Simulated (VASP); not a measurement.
# ZnSe in VASP: a series of runs

ZnSe is run at these levels: PBE+D3(BJ); tasks: single point.

All numbers are computed with VASP 6.6.1; they aren't measurements. Logs are shortened: lines on timing, memory, paths and dates and some standing lists are left out, and cuts for length are marked.

## (1) The cell of the first run

The cell holds a slab with vacuum, 4 atoms: a = 4.065 Å, b = 4.065 Å, c = 18.012 Å, α = 90.00°, β = 90.00°, γ = 120.00°.

## (2) Single point, PBE+D3(BJ) (layers slid over each other)

INCAR reads:

```
SYSTEM = ZnSe
ALGO = Normal ; DIPOL = 0.5 0.5 0.376
EDIFF = 1E-6 ; ENCUT = 400
GGA = PE ; GGA_COMPAT = .False.
IDIPOL = 3 ; ISIF = 2
ISMEAR = 0 ; IVDW = 12
LASPH = .True. ; LCHARG = .False.
LDIPOL = .True. ; LREAL = .False.
LWAVE = .False. ; NBANDS = 26
NELM = 120 ; NELMDL = -8
PREC = Accurate ; SIGMA = 0.05
```

KPOINTS reads:

```
k-points
0
Gamma
  9 9 1
  0 0 0
```

POSCAR reads:

```
ZnSe
1.0
    4.0653986878      0.0000000000      0.0000000000
   -2.0326993439      3.5207385402      0.0000000000
    0.0000000000      0.0000000000     18.0124955891
Zn Se
2 2
Direct
    0.3333333333      0.6666666667      0.2640526834
    0.7777777778      0.5555555556      0.5031227097
    0.6666666667      0.3333333333      0.2498265705
    0.4444444444      0.8888888889      0.4888965969
```

Potentials or basis: VASP PAW PBE potentials, release 64 (Zn, Se).

Run with:

```console
$ cat potpaw_PBE.64/Zn/POTCAR potpaw_PBE.64/Se/POTCAR > POTCAR
$ mpirun -np 1 vasp_std > vasp.out
```

OUTCAR:

```text
SYSTEM = ZnSe
   EDIFF = 1E-6
   ENCUT = 400
   GGA = PE
   ISIF = 2
   ISMEAR = 0
   IVDW = 12
   LASPH = .True.
   LREAL = .False.
   NELM = 120
   NELMDL = -8
   PREC = Accurate
 IVDW          = 12

 ion  position               nearest neighbor table
   1  0.333  0.667  0.264-   3 2.36   3 2.36   3 2.36
   2  0.778  0.556  0.503-   4 2.36   4 2.36   4 2.36
   3  0.667  0.333  0.250-   1 2.36   1 2.36   1 2.36
   4  0.444  0.889  0.489-   2 2.36   2 2.36   2 2.36

  LATTYP: Found a hexagonal cell.
 ALAT       =     4.0653986878
 C/A-ratio  =     4.4306836727

  Lattice vectors:

 A1 = (   4.0653986878,   0.0000000000,   0.0000000000)
 A2 = (  -2.0326993439,   3.5207385402,   0.0000000000)
 A3 = (   0.0000000000,   0.0000000000,  18.0124955891)

Analysis of symmetry for initial positions (statically):
=====================================================================
 Subroutine PRICEL returns:
 Original cell was already a primitive cell.

 Routine SETGRP: Setting up the symmetry group for a
 hexagonal supercell.

 Subroutine GETGRP returns: Found  2 space group operations
 (whereof  2 operations were pure point group operations)
 out of a pool of 24 trial point group operations.

The static configuration has the point symmetry C_1h.

Analysis of symmetry for dynamics (positions and initial velocities):
=====================================================================
 Subroutine PRICEL returns:
 Original cell was already a primitive cell.

 Routine SETGRP: Setting up the symmetry group for a
 hexagonal supercell.

 Subroutine GETGRP returns: Found  2 space group operations
 (whereof  2 operations were pure point group operations)
 out of a pool of 24 trial point group operations.

The dynamic configuration has the point symmetry C_1h.

 Subroutine INISYM returns: Found  2 space group operations
 (whereof  2 operations are pure point group operations),
 and found     1 'primitive' translations

----------------------------------------------------------------------------------------

                                     Primitive cell

  volume of cell :     257.8166

  direct lattice vectors                    reciprocal lattice vectors
     4.065398688  0.000000000  0.000000000     0.245978335  0.142015658  0.000000000
    -2.032699344  3.520738540  0.000000000     0.000000000  0.284031316  0.000000000
     0.000000000  0.000000000 18.012495589     0.000000000  0.000000000  0.055517016

  length of vectors
     4.065398688  4.065398688 18.012495589     0.284031316  0.284031316  0.055517016

  position of ions in fractional coordinates (direct lattice)
     0.333333333  0.666666667  0.264052683
     0.777777778  0.555555556  0.503122710
     0.666666667  0.333333333  0.249826570
     0.444444444  0.888888889  0.488896597

  ion indices of the primitive-cell ions
   primitive index   ion index
                 1           1
                 2           2
                 3           3
                 4           4

----------------------------------------------------------------------------------------

 KPOINTS: k-points

Automatic generation of k-mesh.
 Grid dimensions read from file:
 generate k-points for:    9    9    1

 Generating k-lattice:

  Cartesian coordinates                     Fractional coordinates (reciprocal lattice)
     0.027330926  0.015779518  0.000000000     0.111111111  0.000000000  0.000000000
     0.000000000  0.031559035  0.000000000     0.000000000  0.111111111  0.000000000
     0.000000000  0.000000000  0.055517016     0.000000000  0.000000000  1.000000000

  Length of vectors
     0.031559035  0.031559035  0.055517016

  Shift w.r.t. Gamma in fractional coordinates (k-lattice)
     0.000000000  0.000000000  0.000000000

 Subroutine IBZKPT returns following result:
 ===========================================

 Found     25 irreducible k-points:

 Following reciprocal coordinates:
            Coordinates               Weight
  0.000000  0.000000  0.000000      1.000000
  0.111111 -0.000000  0.000000      4.000000
  0.000000  0.111111  0.000000      2.000000
  0.222222 -0.000000  0.000000      4.000000
  0.000000  0.222222  0.000000      2.000000
  0.333333  0.000000  0.000000      4.000000
[... 16 lines left out ...]
 -0.222222 -0.444444  0.000000      4.000000
  0.444444  0.333333  0.000000      4.000000
   k-points           NKPTS =     25   k-points in BZ     NKDIM =     25   number of bands    NBANDS=     26
   number of dos      NEDOS =    301   number of ions     NIONS =      4
   total plane-waves  NPLWV =  94080
   dimension x,y,z NGX =    28 NGY =   28 NGZ =  120
   dimension x,y,z NGXF=    56 NGYF=   56 NGZF=  240
   ions per type =               2   2
   NGX,Y,Z   is equivalent  to a cutoff of  11.45, 11.45, 11.08 a.u.
   NGXF,Y,Z  is equivalent  to a cutoff of  22.90, 22.90, 22.15 a.u.
 SYSTEM =  ZnSe
   PREC   = accura    normal or accurate (medium, high low for compatibility)
   ISTART =      0    job   : 0-new  1-cont  2-samecut
   ICHARG =      2    charge: 1-file 2-atom 10-const
   ISPIN  =      1    spin polarized calculation?
   LNONCOLLINEAR =      F non collinear calculations
   LSORBIT =      F    spin-orbit coupling
   LASPH  =      T    aspherical Exc in radial PAW
   ENCUT  =  400.0 eV  29.40 Ry    5.42 a.u.   6.63  6.63 29.37*2*pi/ulx,y,z
   NELM   =    120;   NELMIN=  2; NELMDL= -8     # of ELM steps
   EDIFF  = 0.1E-05   stopping-criterion for ELM
   LREAL  =      F    real-space projection
   EDIFFG = 0.1E-04   stopping-criterion for IOM
   NSW    =      0    number of steps for IOM
   IBRION =     -1    ionic relax: 0-MD 1-quasi-New 2-CG
   NFREE  =      0    steps in history (QN), initial steepest desc. (CG)
   ISIF   =      2    stress and relaxation
   ISYM   =      2    0-nonsym 1-usesym 2-fastsym
   POTIM  = 0.5000    time-step for ionic-motion
   TEBEG  =    0.0;   TEEND  =   0.0 temperature during run
   PSTRESS=    0.0 pullay stress
   NELECT =      36.0000    total number of electrons
   NUPDOWN=      -1.0000    fix difference up-down
   EMIN   =  10.00;   EMAX   =-10.00  energy-range for DOS
   EFERMI =   0.00;   METHOD = LEGACY
   ISMEAR =     0;   SIGMA  =   0.05  broadening in eV -4-tet -1-fermi 0-gaus
   EFERMI_NEDOS =   21; number of points for ismear=-14 and -15
   IALGO  =     38    algorithm
   IMIX   =      4    mixing-type and parameters
     AMIX     =   0.40;   BMIX     =  1.00
     AMIX_MAG =   1.60;   BMIX_MAG =  1.00
  volume/ion in A,a.u.               =      64.45       434.96
  Fermi-wavevector in a.u.,A,eV,Ry     =   0.849321  1.604985  9.814519  0.721347
  Thomas-Fermi vector in A             =   1.965124
   LORBIT       =      0    0 simple, 1 ext, 2 COOP (PROOUT), +10 PAW based schemes
   GGA     = PE    functional components
   LHFCALC =     F    Hartree Fock is set to
   AEXX    =    0.0000 exact exchange contribution
   IVDW    =    12    specifies the selected vdW correction
   LEPSILON=     F    determine dielectric tensor
   LRPA    =     F    only Hartree local field effects (RPA)
 non-spin polarized calculation
 Gauss-broadening in eV      SIGMA  =   0.05
  energy-cutoff  :      400.00
  volume of cell :      257.82
 maximum number of plane-waves:      4763
   NGX = 13   NGY = 13   NGZ = 59

 number of electron      35.9999992 magnetization

 dipolmoment           0.000000      0.000000     -0.092389 electrons x Angstroem

 Free energy of the ion-electron system (eV)
  ---------------------------------------------------
  ext. energy  EPLUGINS =         0.00000000
  ---------------------------------------------------
  free energy    TOTEN  =       -11.10722169 eV

  energy without entropy =      -11.10722169  energy(sigma->0) =      -11.10722169

 E-fermi :  -2.8929     XC(G=0):  -4.1499

 val. band max:       -3.1240690099   @ k =   0.0000   0.0000   0.0000
 cond. band min:      -1.8475377609   @ k =   0.0000   0.0000   0.0000
 fundamental gap:      1.2765312490
 Fermi energy:        -2.8928901629

 k-point     1 :       0.0000    0.0000    0.0000
  band No.  band energies     occupation
      1     -15.9783      2.00000
      2     -15.3513      2.00000
      3     -10.0726      2.00000
      4     -10.0723      2.00000
      5      -9.6323      2.00000
      6      -9.6318      2.00000
[... 18 lines left out ...]
     25       2.9070      0.00000
     26       3.2714      0.00000

 k-point     2 :       0.1111   -0.0000    0.0000
  band No.  band energies     occupation
      1     -15.9167      2.00000
      2     -15.2897      2.00000
      3     -10.0705      2.00000
      4     -10.0460      2.00000
      5      -9.6465      2.00000
      6      -9.6332      2.00000
[... 18 lines left out ...]
     25       3.1845      0.00000
     26       3.3215      0.00000

 k-point     3 :       0.0000    0.1111    0.0000
  band No.  band energies     occupation
      1     -15.9167      2.00000
      2     -15.2897      2.00000
      3     -10.0702      2.00000
      4     -10.0463      2.00000
      5      -9.6468      2.00000
      6      -9.6328      2.00000
[... 18 lines left out ...]
     25       3.1628      0.00000
     26       3.3896      0.00000

 k-point     4 :       0.2222   -0.0000    0.0000
  band No.  band energies     occupation
      1     -15.7528      2.00000
      2     -15.1258      2.00000
      3     -10.0505      2.00000
      4      -9.9764      2.00000
      5      -9.6780      2.00000
      6      -9.6356      2.00000
[... 18 lines left out ...]
     25       3.3457      0.00000
     26       3.8075      0.00000
[... 496 lines left out ...]
      1     -15.3475      2.00000
      2     -14.7208      2.00000
      3      -9.9088      2.00000
      4      -9.7871      2.00000
      5      -9.7215      2.00000
      6      -9.6532      2.00000
[... 18 lines left out ...]
     25       4.5136      0.00000
     26       4.7909      0.00000

 k-point    23 :      -0.2222   -0.4444    0.0000
  band No.  band energies     occupation
      1     -15.3475      2.00000
      2     -14.7210      2.00000
      3      -9.9088      2.00000
      4      -9.7871      2.00000
      5      -9.7217      2.00000
      6      -9.6530      2.00000
[... 18 lines left out ...]
     25       4.5411      0.00000
     26       4.7425      0.00000

 k-point    24 :       0.4444    0.3333    0.0000
  band No.  band energies     occupation
      1     -15.3475      2.00000
      2     -14.7207      2.00000
      3      -9.9090      2.00000
      4      -9.7867      2.00000
      5      -9.7214      2.00000
      6      -9.6535      2.00000
[... 18 lines left out ...]
     25       4.5305      0.00000
     26       4.7194      0.00000

 [... further k-points ...]

------------------------ aborting loop because EDIFF is reached ----------------------------------------

 vacuum level on the upper side and lower side of the slab       (xc-potential included)        -0.746         0.357

 Edisp (eV)   -0.70888

 E8    (eV) :    -0.3034

  FORCE on cell =-STRESS in cart. coord.  units (eV):
  Direction    XX          YY          ZZ          XY          YZ          ZX
  --------------------------------------------------------------------------------------
  -------------------------------------------------------------------------------------
  Total      -0.03737     0.02533    -0.70293     0.00000    -0.14722     0.00000
  in kB      -0.23225     0.15743    -4.36831     0.00000    -0.91490     0.00000
  external pressure =       -1.48 kB  Pullay stress =        0.00 kB

 VOLUME and BASIS-vectors are now :
 -----------------------------------------------------------------------------
  energy-cutoff  :      400.00
  volume of cell :      257.82
      direct lattice vectors                 reciprocal lattice vectors
     4.065398688  0.000000000  0.000000000     0.245978335  0.142015658  0.000000000
    -2.032699344  3.520738540  0.000000000     0.000000000  0.284031316  0.000000000
     0.000000000  0.000000000 18.012495589     0.000000000  0.000000000  0.055517016

 POSITION                                       TOTAL-FORCE (eV/Angst)
 -----------------------------------------------------------------------------------
     -0.00000      2.34716      4.75625         0.000000      0.007489      0.106164
      2.03270      1.95597      9.06250         0.000000      0.000190     -0.063717
      2.03270      1.17358      4.50000        -0.000000      0.027374      0.028161
     -0.00000      3.12955      8.80625        -0.000000     -0.035053     -0.070608
 -----------------------------------------------------------------------------------
    total drift:                               -0.000011     -0.000569     -0.000765

  FREE ENERGIE OF THE ION-ELECTRON SYSTEM (eV)
  ---------------------------------------------------
  free  energy   TOTEN  =       -11.8160976081 eV

  energy  without entropy=      -11.8160976081  energy(sigma->0) =      -11.81609761

 vacuum level on the upper side and lower side of the slab         1.747         2.899
```

It took 8.8 min on 1 thread of Intel Xeon 8259CL, shared host; peak memory 0.36 GiB.

Results:

| Item | Value |
| --- | --- |
| Free energy | -11.8161 eV |
| Largest force | 0.106 eV/Å |
| Band gap on the k mesh | 1.28 eV |
| Dispersion energy per atom | -0.177 eV |

Forces on the atoms (eV/Å):
```
Zn   0.000  0.007  0.106
Zn   0.000  0.000 -0.064
Se   0.000  0.027  0.028
Se   0.000 -0.035 -0.071
```

Caveat: the cell differs from its parent crystal (layers slid over each other).

## (3) Single point, PBE+D3(BJ) (layers slid over each other)

INCAR reads:

```
SYSTEM = ZnSe
PREC = Accurate
ENCUT = 400
EDIFF = 1E-6
ISMEAR = 0
SIGMA = 0.05
LREAL = .FALSE.
LASPH = .TRUE.
NELM = 120
ALGO = Normal
ISIF = 2
LWAVE = .FALSE.
LCHARG = .TRUE.
LDIPOL = .TRUE.
IDIPOL = 3
DIPOL = 0.5 0.5 0.376
GGA = PE
IVDW = 12
LELF = .TRUE.
LVHAR = .TRUE.
LVACPOTAV = .TRUE.
NBANDS = 26
GGA_COMPAT = .FALSE.
NELMDL = -8
```

KPOINTS reads:

```
Automatic mesh
0
G
  9 9 1
  0 0 0
```

POSCAR reads:

```
ZnSe
1.0
    4.0653986878      0.0000000000      0.0000000000
   -2.0326993439      3.5207385402      0.0000000000
    0.0000000000      0.0000000000     18.0124955891
Zn Se
2 2
Direct
    0.3333333333      0.6666666667      0.2640526834
    0.8888888889      0.4444444444      0.5031227097
    0.6666666667      0.3333333333      0.2498265705
    0.5555555556      0.7777777778      0.4888965969
```

Potentials or basis: VASP PAW PBE potentials, release 64 (Zn, Se).

Run with:

```console
$ cat potpaw_PBE.64/Zn/POTCAR potpaw_PBE.64/Se/POTCAR > POTCAR
$ mpirun -np 1 vasp_std > vasp.out
```

It took 7.8 min on 1 thread of Intel Xeon 8259CL, shared host; peak memory 0.36 GiB.

The run converged. Its results:

| Quantity | Value |
| --- | --- |
| Free energy | -11.8189 eV |
| Largest force | 0.109 eV/Å |
| Band gap on the k mesh | 1.27 eV |
| Dispersion energy per atom | -0.177 eV |

Forces on the atoms (eV/Å):
```
Zn   0.012  0.007  0.108
Zn  -0.005 -0.003 -0.067
Se   0.009  0.005  0.035
Se  -0.015 -0.008 -0.076
```

Levels at points of the mesh, in eV from the valence-band top:
```tsv
k point	band 15	band 16	band 17	band 18	band 19	band 20	band 21	band 22
(0.00, 0.00, 0.00)	-0.63	-0.62	0.00	0.00	1.27	1.94	4.37	5.60
```

Caveat: the cell differs from its parent crystal (layers slid over each other).
